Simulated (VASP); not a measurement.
**Ta2N: single point with PBE+D3(BJ)**

Ta2N, a slab with vacuum:

```
Ta N
1.0
     3.07218    0.00000    0.00000
    -1.53609    2.66059    0.00000
     0.00000    0.00000   30.00000
Ta N
2 1
Direct
  0.33333 0.66667 0.53923
  0.66667 0.33333 0.46077
  0.00000 0.00000 0.50000
```

```yaml
Program: VASP 6.6.1
Task: single point
Functional: PBE
Dispersion: D3(BJ)
Potentials_or_basis: VASP PAW PBE potentials, release 64 (Ta_pv, N)
Cutoff: 520 eV
k_mesh: 9 × 9 × 1
Occupations: gaussian, width 0.1 eV
Spin: no spin polarisation
Dipole_correction: yes
Further_INCAR_settings: ALGO = Normal; EDIFF = 1e-06; NBANDS = 20; NELMDL = -8
```

```
Largest force              : 0.054 eV/Å
Band gap on the k mesh     : zero (an odd number of electrons rules out a gap without spin polarisation)
Dispersion energy per atom : -0.287 eV
```

Forces on the atoms (eV/Å):
```
Ta   0.000  0.000  0.054
Ta   0.000  0.000 -0.054
N    0.000  0.000  0.000
```

Levels at points of the mesh, in eV from the Fermi level:
| k point | band 11 | band 12 | band 13 | band 14 | band 15 | band 16 |
| --- | --- | --- | --- | --- | --- | --- |
| (0.00, 0.00, 0.00) | -2.82 | -1.09 | -0.95 | -0.66 | -0.66 | 1.30 |

Run time: 57 s on 1 thread of Intel Xeon 8481C (shared host), peak memory 0.38 GiB.

Caveat: spin-orbit coupling is left out, which moves the levels of the heavy elements.
